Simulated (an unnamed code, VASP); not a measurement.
Co in VASP and in the unnamed code

```
Co
1.0
     0.00000    2.50751    2.50751
     2.50751    0.00000    2.50751
     2.50751    2.50751    0.00000
Co
2
Cartesian
  0.6269 0.6269 0.6269
  4.3881 4.3881 4.3881
```

Alike in both runs: task single point; functional BLYP; k mesh 12 × 12 × 12; occupations fermi-dirac, width 0.05 eV; collinear spin.

|  | VASP | unnamed code |
| --- | --- | --- |
| version | VASP 6.6.1 | unnamed code |
| potentials or method | VASP PAW PBE potentials, release 64 (Co) | plane waves (420 eV) with PAW, scalar-relativistic |
| plane-wave cutoff (eV) | 520 | 420 |
| valence electrons in the cell | 18 | 34 |

The unnamed code gave:

- pressure (GPa): 9.0
- net moment per atom (μB): 1.67
- size of the moment on the site where the two differ most (μB): 1.67

**Question.** What did VASP give for the same quantities?

**Answer.** Pressure (GPa): 8.4; net moment per atom (μB): 1.66; size of the moment on the site where the two differ most (μB): 1.64.

VASP's potentials were made for PBE, not for BLYP. Site moments also hang on the region over which each program counts them. VASP's potentials hold 18 valence electrons a cell and the unnamed code's 34, so a difference there can come from the potentials and not from the codes.
